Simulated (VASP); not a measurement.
# P: single point with PBE

P:

```xyz
4
Lattice="-2.2925 2.2925 3.3011 2.2925 -2.2925 3.3011 2.2925 2.2925 -3.3011" Properties=species:S:1:pos:R:3 pbc="T T T"
P     2.2925    0.0000    1.6505
P     0.0000    2.2925    1.6505
P     0.0000    0.0000    4.4505
P     0.0000    0.0000    2.1516
```

The cell was generated, and may not be a known phase.

```json
{"Program": "VASP 6.6.1", "Task": "single point", "Functional": "PBE", "Potentials or basis": "VASP PAW PBE potentials, release 64 (P)", "Cutoff": "520 eV", "k mesh": "14 × 14 × 14", "Occupations": "gaussian, width 0.1 eV", "Spin": "no spin polarisation"}
```

The pressure is -0.2 GPa. The largest force is 0.012 eV/Å and the band gap on the k mesh is zero (bands 10 and 11 overlap by 2.34 eV).

Forces on the atoms (eV/Å):
```
P    0.000  0.000  0.000
P    0.000  0.000  0.000
P    0.000  0.000 -0.012
P    0.000  0.000  0.012
```

Levels at points of the mesh, in eV from the Fermi level:
| k point | band 7 | band 8 | band 9 | band 10 | band 11 | band 12 | band 13 | band 14 |
| --- | --- | --- | --- | --- | --- | --- | --- | --- |
| (0.00, 0.00, 0.00) | -4.50 | -4.50 | -2.47 | -1.85 | -1.53 | 1.36 | 1.36 | 2.14 |
| (0.50, 0.00, 0.00) | -4.90 | -3.28 | -1.37 | -0.27 | 0.10 | 2.28 | 3.17 | 3.82 |
| (0.50, 0.50, 0.00) | -1.44 | -0.68 | -0.06 | 0.15 | 1.33 | 1.50 | 2.12 | 2.56 |
| (0.50, 0.50, 0.50) | -3.19 | -3.19 | -2.18 | -0.68 | 1.47 | 3.27 | 3.51 | 4.51 |

Wall time 6.9 min on 1 thread of Intel Xeon 8259CL, with other jobs on the host, peak memory 0.35 GiB.
